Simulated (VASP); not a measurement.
# F (C2/c) in VASP: notebook, part 2 of 2

VASP 6.6.1. The steps go on from the part before.

### 5 Single point, r2SCAN

File POSCAR:

```
F
1.0
    2.7500000000     -1.6400000000      0.0000000000
    2.7500000000      1.6400000000      0.0000000000
   -1.5347200000      0.0000000000      7.1163900000
F
4
Direct
    0.9680000000      0.6020000000      0.0997000000
    0.3980000000      0.0320000000      0.4003000000
    0.0320000000      0.3980000000      0.9003000000
    0.6020000000      0.9680000000      0.5997000000
```

File INCAR.step1:

```
SYSTEM = F
ALGO = Normal ; EDIFF = 1E-4
ENCUT = 520 ; GGA = PE
ISMEAR = 0 ; LASPH = .TRUE.
LCHARG = .FALSE. ; LREAL = .FALSE.
LWAVE = .TRUE. ; NBANDS = 22
NELM = 100 ; PREC = Accurate
SIGMA = 0.02
```

File INCAR.step2:

```
SYSTEM = F
ALGO = Normal ; EDIFF = 1E-6
ENCUT = 520 ; ISIF = 2
ISMEAR = 0 ; ISTART = 1
LASPH = .TRUE. ; LCHARG = .FALSE.
LMIXTAU = .TRUE. ; LREAL = .FALSE.
LWAVE = .FALSE. ; METAGGA = R2SCAN
NBANDS = 22 ; NELM = 100
PREC = Accurate ; SIGMA = 0.02
```

File KPOINTS:

```
k-points
0
G
  10 10 4
  0 0 0
```

Potentials or basis: VASP PAW PBE potentials, release 64 (F).

Started as:

```sh
cat potpaw_PBE.64/F/POTCAR > POTCAR
cp INCAR.step1 INCAR
mpirun -np 1 vasp_std > vasp.out
cp INCAR.step2 INCAR
mpirun -np 1 vasp_std > vasp.out
```

OUTCAR:

```text
SYSTEM = F
   EDIFF = 1E-6
   ENCUT = 520
   ISIF = 2
   ISMEAR = 0
   ISTART = 1
   LASPH = .TRUE.
   LREAL = .FALSE.
   METAGGA = R2SCAN
   NELM = 100
   PREC = Accurate

 ion  position               nearest neighbor table
   1  0.968  0.602  0.100-   3 1.49
   2  0.398  0.032  0.400-   4 1.49
   3  0.032  0.398  0.900-   1 1.49
   4  0.602  0.968  0.600-   2 1.49

  LATTYP: Found a base centered monoclinic cell.
 ALAT       =     5.5000000000
 B/A-ratio  =     0.5963636364
 C/A-ratio  =     1.3236360154
 COS(beta)  =    -0.2108132423

  Lattice vectors:

 A1 = (   2.7500000000,  -1.6400000000,   0.0000000000)
 A2 = (   2.7500000000,   1.6400000000,   0.0000000000)
 A3 = (  -1.5347200000,   0.0000000000,   7.1163900000)

Analysis of symmetry for initial positions (statically):
=====================================================================
 Subroutine PRICEL returns:
 Original cell was already a primitive cell.

 Routine SETGRP: Setting up the symmetry group for a
 base centered monoclinic supercell.

 Subroutine GETGRP returns: Found  4 space group operations
 (whereof  2 operations were pure point group operations)
 out of a pool of  4 trial point group operations.

The static configuration has the point symmetry S_2 .
 The point group associated with its full space group is C_2h.

Analysis of symmetry for dynamics (positions and initial velocities):
=====================================================================
 Subroutine PRICEL returns:
 Original cell was already a primitive cell.

 Routine SETGRP: Setting up the symmetry group for a
 base centered monoclinic supercell.

[... 122 lines left out ...]
   EMIN   =  10.00;   EMAX   =-10.00  energy-range for DOS
   EFERMI =   0.00;   METHOD = LEGACY
   ISMEAR =     0;   SIGMA  =   0.02  broadening in eV -4-tet -1-fermi 0-gaus
   EFERMI_NEDOS =   21; number of points for ismear=-14 and -15
   IALGO  =     38    algorithm
   IMIX   =      4    mixing-type and parameters
     AMIX     =   0.40;   BMIX     =  1.00
     AMIX_MAG =   1.60;   BMIX_MAG =  1.00
  volume/ion in A,a.u.               =      16.05       108.29
  Fermi-wavevector in a.u.,A,eV,Ry     =   1.241572  2.346232 20.973411  1.541502
  Thomas-Fermi vector in A             =   2.375964
   LORBIT       =      0    0 simple, 1 ext, 2 COOP (PROOUT), +10 PAW based schemes
   METAGGA = R2SCAN    functional components
   LHFCALC =     F    Hartree Fock is set to
   AEXX    =    0.0000 exact exchange contribution
   IVDW    =     0    specifies the selected vdW correction
   LEPSILON=     F    determine dielectric tensor
   LRPA    =     F    only Hartree local field effects (RPA)
 non-spin polarized calculation
 Gauss-broadening in eV      SIGMA  =   0.02
  energy-cutoff  :      520.00
  volume of cell :       64.19
 maximum number of plane-waves:      1749
   NGX = 11   NGY = 11   NGZ = 27

 number of electron      28.0000004 magnetization

 Free energy of the ion-electron system (eV)
  ---------------------------------------------------
  ext. energy  EPLUGINS =         0.00000000
  ---------------------------------------------------
  free energy    TOTEN  =       -12.27526558 eV

  energy without entropy =      -12.27526558  energy(sigma->0) =      -12.27526558

 E-fermi :  -5.9053     XC(G=0):  -7.9065

 val. band max:       -6.1128186035   @ k =   0.0000   0.0000   0.0000
 cond. band min:      -3.3780448973   @ k =   0.0000   0.0000   0.0000
 fundamental gap:      2.7347737062
 Fermi energy:        -5.9053286946

 k-point     1 :       0.0000    0.0000    0.0000
  band No.  band energies     occupation
      1     -31.0588      2.00000
      2     -30.9336      2.00000
      3     -26.0059      2.00000
      4     -25.7006      2.00000
      5     -11.9252      2.00000
      6     -11.1374      2.00000
[... 589 lines left out ...]
     21      12.1994      0.00000
     22      13.8786      0.00000

 [... further k-points ...]

------------------------ aborting loop because EDIFF is reached ----------------------------------------

  FORCE on cell =-STRESS in cart. coord.  units (eV):
  Direction    XX          YY          ZZ          XY          YZ          ZX
  --------------------------------------------------------------------------------------
  -------------------------------------------------------------------------------------
  Total       -0.4164464     -1.0109793     -6.3729538      0.0000000      0.0000000     -0.3211312
  in kB      -10.3944958    -25.2340276   -159.0688249      0.0000000      0.0000000     -8.0154289
  external PRESSURE =     -64.8991161 kB  Pullay stress =       0.0000000 kB

 VOLUME and BASIS-vectors are now :
 -----------------------------------------------------------------------------
  energy-cutoff  :      520.00
  volume of cell :       64.19
      direct lattice vectors                 reciprocal lattice vectors
     2.750000000 -1.640000000  0.000000000     0.181818182 -0.304878049  0.039210892
     2.750000000  1.640000000  0.000000000     0.181818182  0.304878049  0.039210892
    -1.534720000  0.000000000  7.116390000     0.000000000  0.000000000  0.140520685

 POSITION                                       TOTAL-FORCE (eV/Angst)
 -----------------------------------------------------------------------------------
      4.16449     -0.60024      0.70950        -0.136521     -0.639658     -2.070893
      0.56815     -0.60024      2.84869         0.136521     -0.639658      2.070893
     -0.19921      0.60024      6.40689         0.136521      0.639658      2.070893
      3.39713      0.60024      4.26770        -0.136521      0.639658     -2.070893
 -----------------------------------------------------------------------------------
    total drift:                                0.000000      0.000000      0.000000

  FREE ENERGIE OF THE ION-ELECTRON SYSTEM (eV)
  ---------------------------------------------------
  free  energy   TOTEN  =       -12.2752655775 eV

  energy  without entropy=      -12.2752655775  energy(sigma->0) =      -12.27526558
```

OUTCAR.step1:

```text
SYSTEM = F
   EDIFF = 1E-4
   ENCUT = 520
   GGA = PE
   ISMEAR = 0
[... 833 lines left out ...]
      4.16449     -0.60024      0.70950        -0.114195     -0.499610     -1.582109
      0.56815     -0.60024      2.84869         0.114195     -0.499610      1.582109
     -0.19921      0.60024      6.40689         0.114195      0.499610      1.582109
      3.39713      0.60024      4.26770        -0.114195      0.499610     -1.582109
 -----------------------------------------------------------------------------------
    total drift:                                0.000000      0.000000      0.000000

  FREE ENERGIE OF THE ION-ELECTRON SYSTEM (eV)
  ---------------------------------------------------
  free  energy   TOTEN  =        -7.1824726727 eV

  energy  without entropy=       -7.1824726727  energy(sigma->0) =       -7.18247267
```

OSZICAR.step1:

```text
N       E                     dE             d eps       ncg     rms          rms(c)
DAV:   1     0.183223302724E+03    0.18322E+03   -0.16078E+04  5148   0.119E+03
DAV:   2     0.320647527729E+00   -0.18290E+03   -0.17704E+03  6774   0.295E+02
DAV:   3    -0.868568749988E+01   -0.90063E+01   -0.89638E+01  6048   0.635E+01
DAV:   4    -0.874343622824E+01   -0.57749E-01   -0.57746E-01  5442   0.579E+00
DAV:   5    -0.874376413350E+01   -0.32791E-03   -0.32790E-03  5934   0.413E-01    0.111E+01
DAV:   6    -0.759129108151E+01    0.11525E+01   -0.37132E-01  5196   0.605E+00    0.627E+00
DAV:   7    -0.718403147519E+01    0.40726E+00   -0.52283E-01  5196   0.667E+00    0.601E-01
DAV:   8    -0.718222574758E+01    0.18057E-02   -0.59692E-02  5760   0.173E+00    0.103E-01
DAV:   9    -0.718238188267E+01   -0.15614E-03   -0.64489E-04  5442   0.193E-01    0.570E-02
DAV:  10    -0.718247267266E+01   -0.90790E-04   -0.86234E-05  3842   0.831E-02
   1 F= -.71824727E+01 E0= -.71824727E+01  d E =-.162384E-34
```

It took 3 min on 1 thread of Intel Xeon 6975P-C (Granite Rapids), shared host; peak memory 0.24 GiB.

Results:

| Item | Value |
| --- | --- |
| Free energy | -12.2753 eV |
| Pressure | -6.5 GPa |
| Largest force | 2.172 eV/Å |
| Band gap on the k mesh | 2.73 eV |

Forces on the atoms (eV/Å):
```
F   -0.137 -0.640 -2.071
F    0.137 -0.640  2.071
F    0.137  0.640  2.071
F   -0.137  0.640 -2.071
```

Levels at points of the mesh, in eV from the valence-band top:
| k point | band 10 | band 11 | band 12 | band 13 | band 14 | band 15 | band 16 | band 17 | band 18 | band 19 |
| --- | --- | --- | --- | --- | --- | --- | --- | --- | --- | --- |
| (0.00, 0.00, 0.00) | -2.65 | -0.27 | -0.18 | -0.11 | 0.00 | 2.73 | 3.74 | 10.44 | 12.73 | 13.80 |
| (0.50, 0.00, 0.00) | -2.89 | -0.52 | -0.51 | -0.19 | -0.14 | 3.34 | 3.34 | 14.98 | 15.24 | 16.87 |
| (0.50, 0.50, 0.00) | -2.80 | -0.69 | -0.42 | -0.39 | -0.10 | 3.22 | 3.45 | 15.30 | 15.72 | 15.97 |
| (0.00, 0.00, 0.50) | -2.71 | -0.21 | -0.21 | -0.08 | -0.08 | 3.23 | 3.23 | 11.25 | 11.25 | 16.24 |
| (0.50, 0.00, 0.50) | -2.77 | -0.63 | -0.35 | -0.29 | 0.00 | 3.15 | 3.49 | 15.27 | 15.34 | 15.90 |
| (0.50, 0.50, 0.50) | -2.92 | -0.56 | -0.56 | -0.28 | -0.28 | 3.36 | 3.36 | 15.28 | 15.28 | 16.96 |

Caveat: the stress differs along the axes, from -16 to -1 GPa; the PAW data sets were made with another functional, which shifts forces and pressure a little. r2SCAN opens gaps a little over a GGA but as a rule still falls short of measured ones.

### 6 Summary

```tsv
k mesh	gap on the mesh (eV)	pressure (GPa)	largest force (eV/Å)
6 × 6 × 4	2.73	-6.5	2.17
6 × 6 × 4, shifted	2.80	-6.5	2.17
8 × 8 × 4	2.73	-6.5	2.17
10 × 10 × 4	2.73	-6.5	2.17
```

Alike in all rows: task single point; level r2SCAN; potentials or basis VASP PAW PBE potentials, release 64 (F); no spin polarisation; cell as given; cutoff (eV) 520; smearing gaussian 0.02 eV.

Caveats: the stress differs along the axes, from -16 to -1 GPa; the PAW data sets were made with another functional, which shifts forces and pressure a little; a shifted mesh leaves out Γ, where band edges can lie (at least some runs).

Total energies depend on the potentials used, so only differences within one code and one set of settings carry meaning.
